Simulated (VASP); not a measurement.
Input of a VASP 6.6.1 run:

The input POSCAR:

```
IrO2
1.0
    4.3738319415      0.0000000000      0.0000000000
    0.0000000000      4.3738319415      0.0000000000
    0.0000000000      0.0000000000      3.1279960530
Ir O
2 4
Direct
    0.0000000000      0.0000000000      0.0000000000
    0.5000000000      0.5000000000      0.5000000000
    0.3094353965      0.3094353965      0.0000000000
    0.1905646035      0.8094353965      0.5000000000
    0.6905646035      0.6905646035      0.0000000000
    0.8094353965      0.1905646035      0.5000000000
```

Contents of INCAR.step1:

```
PREC = Accurate
ENCUT = 660
ISMEAR = 0
SIGMA = 0.1
LREAL = F
LASPH = T
NELM = 120
NBANDS = 30
GGA = PE
ALGO = Normal
EDIFF = 1E-5
LWAVE = T
LCHARG = F
GGA_COMPAT = F
```

Contents of INCAR.step2:

```
PREC = Accurate
ENCUT = 660
EDIFF = 1E-6
ISMEAR = 0
SIGMA = 0.1
LREAL = F
LASPH = T
NELM = 120
ALGO = Normal
ISIF = 2
LWAVE = F
LCHARG = F
METAGGA = R2SCAN
LMIXTAU = T
NBANDS = 30
ISTART = 1
GGA_COMPAT = F
```

Contents of KPOINTS:

```
regular mesh
0
Gamma
  8 8 12
```

Potentials or basis: VASP PAW PBE potentials, release 64 (Ir, O).

Run with:

```bash
$ cat potpaw_PBE.64/Ir/POTCAR potpaw_PBE.64/O/POTCAR > POTCAR
$ cp INCAR.step1 INCAR
$ mpirun -np 1 vasp_std > vasp.out
$ cp INCAR.step2 INCAR
$ mpirun -np 1 vasp_std > vasp.out
```

Question: Predict the largest force.

Answer: 0.017 eV/Å.

Question: Estimate the band gap on the k mesh.

Answer: Zero (bands 21 and 22 overlap by 1.54 eV).

Question: Estimate the pressure.

Answer: 26.1 GPa.

Forces on the atoms (eV/Å):
```
Ir   0.000  0.000  0.000
Ir   0.000  0.000  0.000
O   -0.012 -0.012  0.000
O    0.012 -0.012  0.000
O    0.012  0.012  0.000
O   -0.012  0.012  0.000
```

Caveat: the cell stands under pressure; the PAW data sets were made with another functional, which shifts forces and pressure a little; spin-orbit coupling is left out, which moves the levels of the heavy elements.

The r2SCAN single point behind this (6 atoms in its input) took 22 min (wall time) on one MPI rank of virtual AMD Turin. The host was shared with other jobs, which can slow a run.
